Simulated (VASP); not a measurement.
# MoS2 in VASP: single point with PBEsol+D3(BJ)

Aim: the single point of MoS2 with PBEsol+D3(BJ).

All numbers are computed with VASP 6.6.1; they aren't measurements. Logs are shortened: lines on timing, memory, paths and dates and some standing lists are left out, and cuts for length are marked.

**1. The cell of the first run**

The cell holds a slab with vacuum, 3 atoms: a = 3.117 Å, b = 3.117 Å, c = 25.081 Å, α = 90.00°, β = 90.00°, γ = 120.00°.

**2. Single point, PBEsol+D3(BJ)**

INCAR

```
  ALGO = Normal
  DIPOL = 0.5 0.5 0.641
  EDIFF = 1E-6
  ENCUT = 400
  GGA = PS
  GGA_COMPAT = F
  IDIPOL = 3
  ISIF = 2
  ISMEAR = 0
  IVDW = 12
  LASPH = T
  LCHARG = F
  LDIPOL = T
  LREAL = F
  LWAVE = F
  NBANDS = 20
  NELM = 120
  NELMDL = -8
  PREC = Accurate
  SIGMA = 0.04
```

KPOINTS

```
k-points
0
Gamma
  12 12 1
```

POSCAR

```
MoS2
1.0
    3.1168843276      0.0000000000      0.0000000000
   -1.5584421638      2.6993010084      0.0000000000
    0.0000000000      0.0000000000     25.0810450520
S Mo
2 1
Direct
    0.6666666667      0.3333333333      0.5778294356
    0.6666666667      0.3333333333      0.7033676913
    0.3333333333      0.6666666667      0.6410009180
```

Potentials or basis: VASP PAW PBE potentials, release 64 (S, Mo_sv).

Started as:

```console
$ cat potpaw_PBE.64/S/POTCAR potpaw_PBE.64/Mo_sv/POTCAR > POTCAR
$ mpirun -np 1 vasp_std > vasp.out
```

OUTCAR:

```text
EDIFF = 1E-6
   ENCUT = 400
   GGA = PS
   ISIF = 2
   ISMEAR = 0
   IVDW = 12
   LASPH = T
   LREAL = F
   NELM = 120
   NELMDL = -8
   PREC = Accurate
 IVDW          = 12

 ion  position               nearest neighbor table
   1  0.667  0.333  0.578-   3 2.40   3 2.40   3 2.40
   2  0.667  0.333  0.703-   3 2.38   3 2.38   3 2.38
   3  0.333  0.667  0.641-   2 2.38   2 2.38   2 2.38   1 2.40   1 2.40   1 2.40

  LATTYP: Found a hexagonal cell.
 ALAT       =     3.1168843276
 C/A-ratio  =     8.0468321618

  Lattice vectors:

 A1 = (   3.1168843276,   0.0000000000,   0.0000000000)
 A2 = (  -1.5584421638,   2.6993010084,   0.0000000000)
 A3 = (   0.0000000000,   0.0000000000,  25.0810450520)

Analysis of symmetry for initial positions (statically):
=====================================================================
 Subroutine PRICEL returns:
 Original cell was already a primitive cell.

 Routine SETGRP: Setting up the symmetry group for a
 hexagonal supercell.

 Subroutine GETGRP returns: Found  6 space group operations
 (whereof  6 operations were pure point group operations)
 out of a pool of 24 trial point group operations.

The static configuration has the point symmetry C_3v.

Analysis of symmetry for dynamics (positions and initial velocities):
=====================================================================
 Subroutine PRICEL returns:
 Original cell was already a primitive cell.

 Routine SETGRP: Setting up the symmetry group for a
 hexagonal supercell.

 Subroutine GETGRP returns: Found  6 space group operations
 (whereof  6 operations were pure point group operations)
 out of a pool of 24 trial point group operations.

The dynamic configuration has the point symmetry C_3v.

 Subroutine INISYM returns: Found  6 space group operations
 (whereof  6 operations are pure point group operations),
 and found     1 'primitive' translations

----------------------------------------------------------------------------------------

                                     Primitive cell

  volume of cell :     211.0171

  direct lattice vectors                    reciprocal lattice vectors
     3.116884328  0.000000000  0.000000000     0.320833209  0.185233139  0.000000000
    -1.558442164  2.699301008  0.000000000     0.000000000  0.370466279  0.000000000
     0.000000000  0.000000000 25.081045052     0.000000000  0.000000000  0.039870747

  length of vectors
     3.116884328  3.116884328 25.081045052     0.370466279  0.370466279  0.039870747

  position of ions in fractional coordinates (direct lattice)
     0.666666667  0.333333333  0.577829436
     0.666666667  0.333333333  0.703367691
     0.333333333  0.666666667  0.641000918

  ion indices of the primitive-cell ions
   primitive index   ion index
                 1           1
                 2           2
                 3           3

----------------------------------------------------------------------------------------

 KPOINTS: k-points

Automatic generation of k-mesh.
 Grid dimensions read from file:
 generate k-points for:   12   12    1

 Generating k-lattice:

  Cartesian coordinates                     Fractional coordinates (reciprocal lattice)
     0.026736101  0.015436095  0.000000000     0.083333333  0.000000000  0.000000000
     0.000000000  0.030872190  0.000000000     0.000000000  0.083333333  0.000000000
     0.000000000  0.000000000  0.039870747     0.000000000  0.000000000  1.000000000

  Length of vectors
     0.030872190  0.030872190  0.039870747

  Shift w.r.t. Gamma in fractional coordinates (k-lattice)
     0.000000000  0.000000000  0.000000000

 Subroutine IBZKPT returns following result:
 ===========================================

 Found     19 irreducible k-points:

 Following reciprocal coordinates:
            Coordinates               Weight
  0.000000  0.000000  0.000000      1.000000
  0.083333  0.000000  0.000000      6.000000
  0.166667  0.000000  0.000000      6.000000
  0.250000  0.000000  0.000000      6.000000
  0.333333 -0.000000  0.000000      6.000000
  0.416667  0.000000  0.000000      6.000000
[... 11 lines left out ...]
  0.333333  0.250000  0.000000     12.000000
  0.333333  0.333333  0.000000      2.000000
   k-points           NKPTS =     19   k-points in BZ     NKDIM =     19   number of bands    NBANDS=     20
   number of dos      NEDOS =    301   number of ions     NIONS =      3
   total plane-waves  NPLWV =  67200
   dimension x,y,z NGX =    20 NGY =   20 NGZ =  168
   dimension x,y,z NGXF=    40 NGYF=   40 NGZF=  336
   ions per type =               2   1
   NGX,Y,Z   is equivalent  to a cutoff of  10.67, 10.67, 11.14 a.u.
   NGXF,Y,Z  is equivalent  to a cutoff of  21.33, 21.33, 22.27 a.u.
 SYSTEM =  unknown system
   PREC   = accura    normal or accurate (medium, high low for compatibility)
   ISTART =      0    job   : 0-new  1-cont  2-samecut
   ICHARG =      2    charge: 1-file 2-atom 10-const
   ISPIN  =      1    spin polarized calculation?
   LNONCOLLINEAR =      F non collinear calculations
   LSORBIT =      F    spin-orbit coupling
   LASPH  =      T    aspherical Exc in radial PAW
   ENCUT  =  400.0 eV  29.40 Ry    5.42 a.u.   5.08  5.08 40.90*2*pi/ulx,y,z
   NELM   =    120;   NELMIN=  2; NELMDL= -8     # of ELM steps
   EDIFF  = 0.1E-05   stopping-criterion for ELM
   LREAL  =      F    real-space projection
   EDIFFG = 0.1E-04   stopping-criterion for IOM
   NSW    =      0    number of steps for IOM
   IBRION =     -1    ionic relax: 0-MD 1-quasi-New 2-CG
   NFREE  =      0    steps in history (QN), initial steepest desc. (CG)
   ISIF   =      2    stress and relaxation
   ISYM   =      2    0-nonsym 1-usesym 2-fastsym
   POTIM  = 0.5000    time-step for ionic-motion
   TEBEG  =    0.0;   TEEND  =   0.0 temperature during run
   PSTRESS=    0.0 pullay stress
   NELECT =      26.0000    total number of electrons
   NUPDOWN=      -1.0000    fix difference up-down
   EMIN   =  10.00;   EMAX   =-10.00  energy-range for DOS
   EFERMI =   0.00;   METHOD = LEGACY
   ISMEAR =     0;   SIGMA  =   0.04  broadening in eV -4-tet -1-fermi 0-gaus
   EFERMI_NEDOS =   21; number of points for ismear=-14 and -15
   IALGO  =     38    algorithm
   IMIX   =      4    mixing-type and parameters
     AMIX     =   0.40;   BMIX     =  1.00
     AMIX_MAG =   1.60;   BMIX_MAG =  1.00
  volume/ion in A,a.u.               =      70.34       474.67
  Fermi-wavevector in a.u.,A,eV,Ry     =   0.814629  1.539426  9.029112  0.663621
  Thomas-Fermi vector in A             =   1.924571
   LORBIT       =      0    0 simple, 1 ext, 2 COOP (PROOUT), +10 PAW based schemes
   GGA     = PS    functional components
   LHFCALC =     F    Hartree Fock is set to
   AEXX    =    0.0000 exact exchange contribution
   IVDW    =    12    specifies the selected vdW correction
   LEPSILON=     F    determine dielectric tensor
   LRPA    =     F    only Hartree local field effects (RPA)
 non-spin polarized calculation
 Gauss-broadening in eV      SIGMA  =   0.04
  energy-cutoff  :      400.00
  volume of cell :      211.02
 maximum number of plane-waves:      3867
   NGX = 11   NGY = 11   NGZ = 81

 dipolmoment           0.000000      0.000000     -0.000454 electrons x Angstroem

 number of electron      26.0000001 magnetization

 dipolmoment           0.000000      0.000000      0.000722 electrons x Angstroem

 Free energy of the ion-electron system (eV)
  ---------------------------------------------------
  ext. energy  EPLUGINS =         0.00000000
  ---------------------------------------------------
  free energy    TOTEN  =       -23.41464676 eV

  energy without entropy =      -23.41464676  energy(sigma->0) =      -23.41464676

 E-fermi :  -2.3656     XC(G=0):  -3.1348

 val. band max:       -2.6804891282   @ k =   0.3333   0.3333   0.0000
 cond. band min:      -0.7966713713   @ k =   0.1667   0.1667   0.0000
 fundamental gap:      1.8838177569
 Fermi energy:        -2.3655755439

 k-point     1 :       0.0000    0.0000    0.0000
  band No.  band energies     occupation
      1     -63.3738      2.00000
      2     -37.6033      2.00000
      3     -37.3054      2.00000
      4     -37.3054      2.00000
      5     -16.9642      2.00000
      6     -15.6417      2.00000
[... 12 lines left out ...]
     19       2.9198      0.00000
     20       3.3670      0.00000

 k-point     2 :       0.0833    0.0000    0.0000
  band No.  band energies     occupation
      1     -63.3704      2.00000
      2     -37.5971      2.00000
      3     -37.3374      2.00000
      4     -37.3126      2.00000
      5     -16.8513      2.00000
      6     -15.5934      2.00000
[... 12 lines left out ...]
     19       3.0624      0.00000
     20       3.5274      0.00000

 k-point     3 :       0.1667    0.0000    0.0000
  band No.  band energies     occupation
      1     -63.3613      2.00000
      2     -37.5797      2.00000
      3     -37.4242      2.00000
      4     -37.3323      2.00000
      5     -16.5294      2.00000
      6     -15.4560      2.00000
[... 12 lines left out ...]
     19       3.4785      0.00000
     20       3.9574      0.00000

 k-point     4 :       0.2500    0.0000    0.0000
  band No.  band energies     occupation
      1     -63.3488      2.00000
      2     -37.5560      2.00000
      3     -37.5411      2.00000
      4     -37.3591      2.00000
      5     -16.0496      2.00000
      6     -15.2529      2.00000
[... 12 lines left out ...]
     19       4.1265      0.00000
     20       4.6406      0.00000

 k-point     5 :       0.3333   -0.0000    0.0000
  band No.  band energies     occupation
      1     -63.3363      2.00000
      2     -37.6559      2.00000
      3     -37.5322      2.00000
      4     -37.3857      2.00000
      5     -15.5043      2.00000
      6     -15.0274      2.00000
[... 12 lines left out ...]
     19       4.8111      0.00000
     20       5.2835      0.00000

 k-point     6 :       0.4167    0.0000    0.0000
  band No.  band energies     occupation
      1     -63.3271      2.00000
      2     -37.7386      2.00000
      3     -37.5147      2.00000
      4     -37.4052      2.00000
      5     -15.0425      2.00000
      6     -14.8431      2.00000
[... 12 lines left out ...]
     19       5.0552      0.00000
     20       5.3346      0.00000

 k-point     7 :       0.5000    0.0000    0.0000
  band No.  band energies     occupation
      1     -63.3238      2.00000
      2     -37.7687      2.00000
      3     -37.5083      2.00000
      4     -37.4123      2.00000
      5     -14.8565      2.00000
      6     -14.7684      2.00000
[... 12 lines left out ...]
     19       5.1709      0.00000
     20       5.6410      0.00000
[... 162 lines left out ...]
 k-point    15 :       0.3333    0.1667    0.0000
  band No.  band energies     occupation
      1     -63.3238      2.00000
      2     -37.7110      2.00000
      3     -37.5083      2.00000
      4     -37.4730      2.00000
      5     -14.8813      2.00000
      6     -14.7502      2.00000
[... 12 lines left out ...]
     19       6.0158      0.00000
     20       6.0586      0.00000

 k-point    16 :       0.4167    0.1667    0.0000
  band No.  band energies     occupation
      1     -63.3208      2.00000
      2     -37.7309      2.00000
      3     -37.5027      2.00000
      4     -37.4855      2.00000
      5     -14.7233      2.00000
      6     -14.6733      2.00000
[... 12 lines left out ...]
     19       6.5318      0.00000
     20       6.5878      0.00000

 k-point    17 :       0.2500    0.2500    0.0000
  band No.  band energies     occupation
      1     -63.3238      2.00000
      2     -37.6836      2.00000
      3     -37.5084      2.00000
      4     -37.5014      2.00000
      5     -14.8896      2.00000
      6     -14.7438      2.00000
[... 12 lines left out ...]
     19       5.7876      0.00000
     20       6.0733      0.00000

 k-point    18 :       0.3333    0.2500    0.0000
  band No.  band energies     occupation
      1     -63.3192      2.00000
      2     -37.6891      2.00000
      3     -37.5478      2.00000
      4     -37.4996      2.00000
      5     -14.6517      2.00000
      6     -14.6098      2.00000
[... 12 lines left out ...]
     19       5.6157      0.00000
     20       6.6918      0.00000

 k-point    19 :       0.3333    0.3333    0.0000
  band No.  band energies     occupation
      1     -63.3175      2.00000
      2     -37.6536      2.00000
      3     -37.6029      2.00000
      4     -37.4964      2.00000
      5     -14.5892      2.00000
      6     -14.5307      2.00000
[... 12 lines left out ...]
     19       4.8927      0.00000
     20       6.9831      0.00000

------------------------ aborting loop because EDIFF is reached ----------------------------------------

 vacuum level on the upper side and lower side of the slab       (xc-potential included)        -0.002        -0.017

 Edisp (eV)   -0.74885

 E8    (eV) :    -0.4910

  FORCE on cell =-STRESS in cart. coord.  units (eV):
  Direction    XX          YY          ZZ          XY          YZ          ZX
  --------------------------------------------------------------------------------------
  -------------------------------------------------------------------------------------
  Total      -0.30632    -0.30632    -0.73445     0.00000    -0.00000     0.00000
  in kB      -2.32576    -2.32576    -5.57644     0.00000    -0.00000     0.00000
  external pressure =       -3.41 kB  Pullay stress =        0.00 kB

 VOLUME and BASIS-vectors are now :
 -----------------------------------------------------------------------------
  energy-cutoff  :      400.00
  volume of cell :      211.02
      direct lattice vectors                 reciprocal lattice vectors
     3.116884328  0.000000000  0.000000000     0.320833209  0.185233139  0.000000000
    -1.558442164  2.699301008  0.000000000     0.000000000  0.370466279  0.000000000
     0.000000000  0.000000000 25.081045052     0.000000000  0.000000000  0.039870747

 POSITION                                       TOTAL-FORCE (eV/Angst)
 -----------------------------------------------------------------------------------
      1.55844      0.89977     14.49257         0.000000     -0.000000      0.353644
      1.55844      0.89977     17.64120         0.000000      0.000000     -0.037017
     -0.00000      1.79953     16.07697        -0.000000      0.000000     -0.316627
 -----------------------------------------------------------------------------------
    total drift:                                0.000001     -0.000001     -0.000366

  FREE ENERGIE OF THE ION-ELECTRON SYSTEM (eV)
  ---------------------------------------------------
  free  energy   TOTEN  =       -24.1634984883 eV

  energy  without entropy=      -24.1634984883  energy(sigma->0) =      -24.16349849

 vacuum level on the upper side and lower side of the slab         3.205         3.189
```

It took 85 s on 1 thread of Intel Xeon 8481C, shared host; peak memory 0.27 GiB.

Results:

```yaml
Free_energy: -24.1635 eV
Largest_force: 0.354 eV/Å
Band_gap_on_the_k_mesh: 1.88 eV (least direct gap 1.92 eV)
Dispersion_energy_per_atom: -0.250 eV
```

Forces on the atoms (eV/Å):
```
S    0.000  0.000  0.354
S    0.000  0.000 -0.037
Mo   0.000  0.000 -0.317
```

Caveat: the PAW data sets were made with another functional, which shifts forces and pressure a little.
